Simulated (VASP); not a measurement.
# SrAlO4 (P2/c) in VASP: relaxation of cell and atoms with PBE

Aim: the relaxation of cell and atoms of SrAlO4 with PBE.

Everything below comes from runs of VASP 6.6.1. Logs are shortened: lines on timing, memory, paths and dates and some standing lists are left out, and cuts for length are marked.

## Step 1: The cell of the first run

Symmetry: P2/c, No. 13, monoclinic system. The conventional cell has a = 4.950 Å, b = 5.900 Å, c = 5.400 Å, α = 90.00°, β = 91.00°, γ = 90.00°. Within 2.8 Å of Sr (site symmetry 2) lie 6 O at 2.14 to 2.29 Å. Al (site symmetry 2) has 6 O at 1.89 to 2.26 Å within 2.5 Å. Within 2.5 Å of O (site symmetry 1) lie 1 Al at 1.89 Å and 2 Sr at 2.27 to 2.29 Å. O (site symmetry 1) has 2 Al at 2.05 to 2.26 Å and 1 Sr at 2.14 Å and 1 O at 2.63 Å within 2.7 Å.

## Step 2: Relaxation of cell and atoms, PBE

Input file INCAR:

```
  ALGO = All
  EDIFF = 1E-7
  EDIFFG = -0.08
  ENCUT = 800
  GGA = PE
  GGA_COMPAT = F
  IBRION = 2
  ISEARCH = 1
  ISIF = 3
  ISMEAR = 0
  KPAR = 4
  LASPH = T
  LCHARG = F
  LREAL = F
  LWAVE = F
  NELM = 300
  NELMIN = 4
  NSW = 36
  PREC = Accurate
  SIGMA = 0.2
```

Input file KPOINTS:

```
k-points
0
Gamma
  3 3 3
```

Input file POSCAR:

```
SrAlO4
1.0
    4.9500000000      0.0000000000      0.0000000000
    0.0000000000      5.9000000000      0.0000000000
   -0.0942429900      0.0000000000      5.3991775500
Sr Al O
2 2 8
Direct
    0.5000000000      0.3200000000      0.7500000000
    0.5000000000      0.6800000000      0.2500000000
    0.0000000000      0.1800000000      0.2500000000
    0.0000000000      0.8200000000      0.7500000000
    0.7400000000      0.3800000000      0.1100000000
    0.2600000000      0.3800000000      0.3900000000
    0.7800000000      0.1100000000      0.5600000000
    0.2200000000      0.1100000000      0.9400000000
    0.2600000000      0.6200000000      0.8900000000
    0.7400000000      0.6200000000      0.6100000000
    0.2200000000      0.8900000000      0.4400000000
    0.7800000000      0.8900000000      0.0600000000
```

Potentials or basis: VASP PAW PBE potentials, release 64 (Sr_sv, Al, O).

Started as:

```sh
$ cat potpaw_PBE.64/Sr_sv/POTCAR potpaw_PBE.64/Al/POTCAR potpaw_PBE.64/O/POTCAR > POTCAR
$ mpirun -np 4 vasp_std > vasp.out
```

OUTCAR:

```text
EDIFF = 1E-7
   EDIFFG = -0.08
   ENCUT = 800
   GGA = PE
   IBRION = 2
   ISIF = 3
   ISMEAR = 0
   LASPH = T
   LREAL = F
   NELM = 300
   NELMIN = 4
   NSW = 36
   PREC = Accurate

 ion  position               nearest neighbor table
   1  0.500  0.320  0.750-   7 2.14   8 2.14   9 2.27  10 2.27   5 2.29   6 2.29  11 3.33  12 3.33
                             2 3.44   2 3.44   3 3.72   3 3.72   3 3.79   3 3.79   4 3.85   4 3.85
   2  0.500  0.680  0.250-  11 2.14  12 2.14   5 2.27   6 2.27   9 2.29  10 2.29   7 3.33   8 3.33
                             1 3.44   1 3.44   4 3.72   4 3.72   4 3.79   4 3.79   3 3.85   3 3.85
   3  0.000  0.180  0.250-   5 1.89   6 1.89   7 2.05   8 2.05  11 2.26  12 2.26   1 3.72   1 3.72
                             1 3.79   1 3.79   2 3.85   2 3.85   2 3.85   2 3.85
   4  0.000  0.820  0.750-   9 1.89  10 1.89  11 2.05  12 2.05   7 2.26   8 2.26   2 3.72   2 3.72
                             2 3.79   2 3.79   1 3.85   1 3.85   1 3.85   1 3.85
   5  0.740  0.380  0.110-   3 1.89   2 2.27   1 2.29
   6  0.260  0.380  0.390-   3 1.89   2 2.27   1 2.29
   7  0.780  0.110  0.560-   3 2.05   1 2.14   4 2.26   2 3.33
   8  0.220  0.110  0.940-   3 2.05   1 2.14   4 2.26   2 3.33
   9  0.260  0.620  0.890-   4 1.89   1 2.27   2 2.29
  10  0.740  0.620  0.610-   4 1.89   1 2.27   2 2.29
  11  0.220  0.890  0.440-   4 2.05   2 2.14   3 2.26   1 3.33
  12  0.780  0.890  0.060-   4 2.05   2 2.14   3 2.26   1 3.33

  LATTYP: Found a simple monoclinic cell.
 ALAT       =     4.9500000000
 B/A-ratio  =     1.1919191919
 C/A-ratio  =     1.0909090901
 COS(beta)  =    -0.0174524056

  Lattice vectors:

 A1 = (   4.9500000000,   0.0000000000,   0.0000000000)
 A2 = (   0.0000000000,   5.9000000000,   0.0000000000)
 A3 = (  -0.0942429900,   0.0000000000,   5.3991775500)

Analysis of symmetry for initial positions (statically):
=====================================================================
 Subroutine PRICEL returns:
 Original cell was already a primitive cell.

 Routine SETGRP: Setting up the symmetry group for a
 simple monoclinic supercell.

 Subroutine GETGRP returns: Found  4 space group operations
 (whereof  2 operations were pure point group operations)
 out of a pool of  4 trial point group operations.

The static configuration has the point symmetry S_2 .
 The point group associated with its full space group is C_2h.

Analysis of symmetry for dynamics (positions and initial velocities):
=====================================================================
 Subroutine PRICEL returns:
 Original cell was already a primitive cell.

 Routine SETGRP: Setting up the symmetry group for a
 simple monoclinic supercell.

 Subroutine GETGRP returns: Found  4 space group operations
 (whereof  2 operations were pure point group operations)
 out of a pool of  4 trial point group operations.

The dynamic configuration has the point symmetry S_2 .
 The point group associated with its full space group is C_2h.

 Subroutine INISYM returns: Found  4 space group operations
 (whereof  2 operations are pure point group operations),
 and found     1 'primitive' translations

----------------------------------------------------------------------------------------

                                     Primitive cell

  volume of cell :     157.6830

  direct lattice vectors                    reciprocal lattice vectors
     4.950000000  0.000000000  0.000000000     0.202020202  0.000000000  0.003526276
     0.000000000  5.900000000  0.000000000     0.000000000  0.169491525  0.000000000
    -0.094242990  0.000000000  5.399177550     0.000000000  0.000000000  0.185213394

  length of vectors
     4.950000000  5.900000000  5.399999996     0.202050975  0.169491525  0.185213394

  position of ions in fractional coordinates (direct lattice)
     0.500000000  0.320000000  0.750000000
     0.500000000  0.680000000  0.250000000
     0.000000000  0.180000000  0.250000000
     0.000000000  0.820000000  0.750000000
     0.740000000  0.380000000  0.110000000
     0.260000000  0.380000000  0.390000000
     0.780000000  0.110000000  0.560000000
     0.220000000  0.110000000  0.940000000
     0.260000000  0.620000000  0.890000000
     0.740000000  0.620000000  0.610000000
     0.220000000  0.890000000  0.440000000
     0.780000000  0.890000000  0.060000000

  ion indices of the primitive-cell ions
   primitive index   ion index
                 1           1
                 2           2
                 3           3
                 4           4
                 5           5
                 6           6
                 7           7
                 8           8
                 9           9
                10          10
                11          11
                12          12

----------------------------------------------------------------------------------------

 KPOINTS: k-points

Automatic generation of k-mesh.
 Grid dimensions read from file:
 generate k-points for:    3    3    3

 Generating k-lattice:

  Cartesian coordinates                     Fractional coordinates (reciprocal lattice)
     0.067340067  0.000000000  0.001175425     0.333333333  0.000000000  0.000000000
     0.000000000  0.056497175  0.000000000     0.000000000  0.333333333  0.000000000
     0.000000000  0.000000000  0.061737798     0.000000000  0.000000000  0.333333333

  Length of vectors
     0.067350325  0.056497175  0.061737798

  Shift w.r.t. Gamma in fractional coordinates (k-lattice)
     0.000000000  0.000000000  0.000000000

 Subroutine IBZKPT returns following result:
 ===========================================

 Found     10 irreducible k-points:

 Following reciprocal coordinates:
            Coordinates               Weight
  0.000000  0.000000  0.000000      1.000000
  0.333333  0.000000  0.000000      2.000000
  0.000000  0.333333  0.000000      2.000000
  0.333333  0.333333  0.000000      4.000000
  0.000000  0.000000  0.333333      2.000000
  0.333333  0.000000  0.333333      2.000000
 -0.333333  0.000000  0.333333      2.000000
  0.000000  0.333333  0.333333      4.000000
  0.333333  0.333333  0.333333      4.000000
 -0.333333  0.333333  0.333333      4.000000
   k-points           NKPTS =     10   k-points in BZ     NKDIM =     10   number of bands    NBANDS=     44
   number of dos      NEDOS =    301   number of ions     NIONS =     12
   total plane-waves  NPLWV = 129600
   dimension x,y,z NGX =    48 NGY =   54 NGZ =   50
   dimension x,y,z NGXF=    96 NGYF=  108 NGZF=  100
   ions per type =               2   2   8
   NGX,Y,Z   is equivalent  to a cutoff of  16.12, 15.22, 15.39 a.u.
   NGXF,Y,Z  is equivalent  to a cutoff of  32.24, 30.43, 30.79 a.u.
 SYSTEM =  unknown system
   PREC   = accura    normal or accurate (medium, high low for compatibility)
   ISTART =      0    job   : 0-new  1-cont  2-samecut
   ICHARG =      2    charge: 1-file 2-atom 10-const
   ISPIN  =      1    spin polarized calculation?
   LNONCOLLINEAR =      F non collinear calculations
   LSORBIT =      F    spin-orbit coupling
   LASPH  =      T    aspherical Exc in radial PAW
   ENCUT  =  800.0 eV  58.80 Ry    7.67 a.u.  11.42 13.61 12.45*2*pi/ulx,y,z
   NELM   =    300;   NELMIN=  4; NELMDL= -5     # of ELM steps
   EDIFF  = 0.1E-06   stopping-criterion for ELM
   LREAL  =      F    real-space projection
   EDIFFG = -.8E-01   stopping-criterion for IOM
   NSW    =     36    number of steps for IOM
   IBRION =      2    ionic relax: 0-MD 1-quasi-New 2-CG
   NFREE  =      1    steps in history (QN), initial steepest desc. (CG)
   ISIF   =      3    stress and relaxation
   ISYM   =      2    0-nonsym 1-usesym 2-fastsym
   POTIM  = 0.5000    time-step for ionic-motion
   TEBEG  =    0.0;   TEEND  =   0.0 temperature during run
   PSTRESS=    0.0 pullay stress
   NELECT =      74.0000    total number of electrons
   NUPDOWN=      -1.0000    fix difference up-down
   EMIN   =  10.00;   EMAX   =-10.00  energy-range for DOS
   EFERMI =   0.00;   METHOD = LEGACY
   ISMEAR =     0;   SIGMA  =   0.20  broadening in eV -4-tet -1-fermi 0-gaus
   EFERMI_NEDOS =   21; number of points for ismear=-14 and -15
   IALGO  =     58    algorithm
   IMIX   =      4    mixing-type and parameters
     AMIX     =   0.40;   BMIX     =  1.00
     AMIX_MAG =   1.60;   BMIX_MAG =  1.00
  volume/ion in A,a.u.               =      13.14        88.67
  Fermi-wavevector in a.u.,A,eV,Ry     =   1.272205  2.404119 22.021108  1.618506
  Thomas-Fermi vector in A             =   2.405096
   LORBIT       =      0    0 simple, 1 ext, 2 COOP (PROOUT), +10 PAW based schemes
   GGA     = PE    functional components
   LHFCALC =     F    Hartree Fock is set to
   AEXX    =    0.0000 exact exchange contribution
   IVDW    =     0    specifies the selected vdW correction
   LEPSILON=     F    determine dielectric tensor
   LRPA    =     F    only Hartree local field effects (RPA)
 conjugate gradient relaxation of ions
 non-spin polarized calculation
 Gauss-broadening in eV      SIGMA  =   0.20
  energy-cutoff  :      800.00
  volume of cell :      157.68
 maximum number of plane-waves:      8121
 NGX is ok and might be reduce to    48

--------------------------------------- Ionic step        1  -------------------------------------------

 number of electron      74.0000015 magnetization

 Free energy of the ion-electron system (eV)
  ---------------------------------------------------
  ext. energy  EPLUGINS =         0.00000000
  ---------------------------------------------------
  free energy    TOTEN  =       -65.46884335 eV

  energy without entropy =      -65.07622726  energy(sigma->0) =      -65.27253530

------------------------ aborting loop because EDIFF is reached ----------------------------------------

  FORCE on cell =-STRESS in cart. coord.  units (eV):
  Direction    XX          YY          ZZ          XY          YZ          ZX
  --------------------------------------------------------------------------------------
  -------------------------------------------------------------------------------------
  Total        4.1589023      5.2809707      6.7312894      0.0000000      0.0000000     -1.9931763
  in kB       42.2575664     53.6586228     68.3949484      0.0000000      0.0000000    -20.2521664
  external PRESSURE =      54.7703792 kB  Pullay stress =       0.0000000 kB
[... 119 lines left out ...]
  FREE ENERGIE OF THE ION-ELECTRON SYSTEM (eV)
  ---------------------------------------------------
  free  energy   TOTEN  =       -70.4379860110 eV

  energy  without entropy=      -70.2179160717  energy(sigma->0) =      -70.32795104

 E-fermi :   1.3164     XC(G=0):  -9.2448

 val. band max:        1.2961986017   @ k =   0.3333   0.3333   0.0000
 cond. band min:       1.3222816808   @ k =   0.0000   0.0000   0.3333
 fundamental gap:      0.0260830791
 Fermi energy:         1.3163604919

 k-point     1 :       0.0000    0.0000    0.0000
  band No.  band energies     occupation
      1     -31.3220      2.00000
      2     -31.3018      2.00000
      3     -20.1578      2.00000
      4     -19.8090      2.00000
      5     -15.6848      2.00000
      6     -15.4766      2.00000
[... 459 lines left out ...]
     43       8.2578      0.00000
     44       8.3425      0.00000

[... ionic steps 4 to 31 ...]

--------------------------------------- Ionic step       32  -------------------------------------------

 number of electron      73.9999999 magnetization

------------------------ aborting loop because EDIFF is reached ----------------------------------------

  FORCE on cell =-STRESS in cart. coord.  units (eV):
  Direction    XX          YY          ZZ          XY          YZ          ZX
  --------------------------------------------------------------------------------------
  -------------------------------------------------------------------------------------
  Total        0.3653069     -0.1765906     -0.4611588      0.0000000      0.0000000      0.1892188
  in kB        3.3760597     -1.6319989     -4.2618950      0.0000000      0.0000000      1.7487050
  external PRESSURE =      -0.8392781 kB  Pullay stress =       0.0000000 kB
[... 77 lines left out ...]
  energy  without entropy=      -73.4295826301  energy(sigma->0) =      -73.51659763

--------------------------------------- Ionic step       34  -------------------------------------------

 number of electron      74.0000003 magnetization

 Free energy of the ion-electron system (eV)
  ---------------------------------------------------
  ext. energy  EPLUGINS =         0.00000000
  ---------------------------------------------------
  free energy    TOTEN  =       -73.60695401 eV

  energy without entropy =      -73.43202994  energy(sigma->0) =      -73.51949198

 E-fermi :   1.1752     XC(G=0):  -9.3671

 val. band max:        1.1494521902   @ k =   0.3333   0.0000   0.3333
 cond. band min:       1.1839818872   @ k =   0.3333   0.0000   0.0000
 fundamental gap:      0.0345296970
 Fermi energy:         1.1752033812

 k-point     1 :       0.0000    0.0000    0.0000
  band No.  band energies     occupation
      1     -31.0468      2.00000
      2     -31.0282      2.00000
      3     -19.8915      2.00000
      4     -19.5534      2.00000
      5     -15.5227      2.00000
      6     -15.2029      2.00000
[... 498 lines left out ...]
  FREE ENERGIE OF THE ION-ELECTRON SYSTEM (eV)
  ---------------------------------------------------
  free  energy   TOTEN  =       -73.6069540118 eV

  energy  without entropy=      -73.4320280993  energy(sigma->0) =      -73.51949106

 reached required accuracy - stopping structural energy minimisation
```

Run time: 70 min. Hardware: 4 MPI ranks of Intel Xeon 6975P-C (Granite Rapids), shared host; peak memory 0.51 GiB.

What came out:

```yaml
Free_energy: -73.6070 eV
Relaxed_volume: 14.45 Å³/atom
Relaxed_cell: a = 4.672 Å, b = 6.168 Å, c = 6.018 Å, α = 90.00°, β = 91.57°, γ = 90.00°
Space_group_after_relaxing_to_0.1_Å: P2/c (No. 13)
Energy_gained_by_relaxing: 678.2 meV/atom
Ionic_steps: 34
Pressure_after_relaxing: -0.1 GPa
Largest_force_after_relaxing: 0.076 eV/Å
Band_gap_on_the_k_mesh: 0.01 eV
```

Forces on the atoms (eV/Å):
```
Sr   0.000  0.016  0.000
Sr   0.000 -0.016  0.000
Al   0.000  0.027  0.000
Al   0.000 -0.027  0.000
O   -0.037  0.055 -0.037
O    0.037  0.055  0.037
O   -0.006 -0.028  0.044
O    0.006 -0.028 -0.044
O    0.037 -0.055  0.037
O   -0.037 -0.055 -0.037
O    0.006  0.028 -0.044
O   -0.006  0.028  0.044
```

The path:
| step | energy change (eV) | largest force (eV/Å) | pressure (GPa) | volume (Å³) |
| --- | --- | --- | --- | --- |
| 1 | 0.0000 | 4.6429 | 5.48 | 157.68 |
| 2 | -3.9739 | 2.0333 | -1.75 | 168.14 |
| 3 | -4.9691 | 2.8213 | -1.22 | 179.15 |
| 4 | -4.7623 | 5.9473 | 3.12 | 181.34 |
| 5 | -6.0738 | 2.4805 | -1.44 | 180.36 |
| 6 | -6.4210 | 3.8419 | 3.25 | 177.13 |
| 7 | -6.5508 | 2.1473 | 1.32 | 178.19 |
| 8 | -6.9658 | 0.8013 | -0.89 | 179.17 |
| 9 | -6.9857 | 0.6483 | -0.64 | 179.00 |
| 10 | -7.0821 | 0.5434 | -0.83 | 177.96 |
| 11 | -7.0991 | 0.6062 | -0.83 | 177.28 |
| 12 | -7.1798 | 0.6520 | 0.04 | 175.90 |
| 13 | -7.3639 | 0.9654 | 3.00 | 171.78 |
| 14 | -7.1071 | 1.8255 | 10.35 | 163.62 |
| 15 | -7.4003 | 1.1113 | 4.36 | 170.07 |
| 16 | -7.4864 | 1.0270 | 4.09 | 170.55 |
| 17 | -7.6684 | 0.8011 | 3.32 | 171.98 |
| 18 | -7.5142 | 1.8046 | 1.99 | 174.74 |
| 19 | -7.7010 | 1.0101 | 2.93 | 172.79 |
| 20 | -7.8188 | 0.7289 | 1.19 | 175.19 |
| 21 | -7.8936 | 0.3947 | -1.37 | 179.16 |
| 22 | -7.9232 | 0.3888 | -0.75 | 178.23 |
| 23 | -7.9430 | 0.5598 | 0.35 | 176.71 |
| 24 | -7.9656 | 0.4997 | 0.44 | 176.30 |
| 25 | -8.0226 | 0.3501 | 0.69 | 175.08 |
| 26 | -8.0828 | 0.5002 | 1.20 | 172.62 |
| 27 | -8.0857 | 0.5507 | 1.36 | 171.87 |
| 28 | -8.1191 | 0.1544 | 0.32 | 172.65 |
| 29 | -8.1201 | 0.1625 | 0.10 | 172.83 |
| 30 | -8.1251 | 0.1236 | 0.06 | 173.02 |
| 31 | -8.1266 | 0.1577 | 0.02 | 173.21 |
| 32 | -8.1304 | 0.1057 | -0.08 | 173.36 |
| 33 | -8.1348 | 0.1137 | -0.37 | 173.79 |
| 34 | -8.1381 | 0.0757 | -0.15 | 173.36 |

Final structure:
```
CELL_PARAMETERS angstrom
4.67227 0.00000 -0.04281
0.00000 6.16766 0.00000
-0.11008 0.00000 6.01682
ATOMIC_POSITIONS crystal
Sr 0.50000 0.27632 0.75000
Sr 0.50000 0.72368 0.25000
Al 0.00000 0.24103 0.25000
Al 0.00000 0.75897 0.75000
O 0.71825 0.38410 0.12679
O 0.28175 0.38410 0.37321
O 0.86602 0.05828 0.46340
O 0.13398 0.05828 0.03660
O 0.28175 0.61590 0.87321
O 0.71825 0.61590 0.62679
O 0.13398 0.94172 0.53660
O 0.86602 0.94172 0.96340
```

Levels at points of the mesh, in eV from the valence-band top:
```csv
k point,band 33,band 34,band 35,band 36,band 37,band 38,band 39,band 40,band 41,band 42
"(0.00, 0.00, 0.00)",-1.06,-0.53,-0.41,-0.30,-0.08,0.13,3.85,4.07,4.80,6.51
```

Caveat: the k points lie up to 0.45 Å⁻¹ apart in the final cell; the smearing spreads over this small gap; the relaxation stopped at a loose force limit of 0.08 eV/Å, so its end isn't a converged minimum. A k mesh can miss the band edges.

The gap in the log of VASP goes by the Fermi energy; the results here count the filled bands.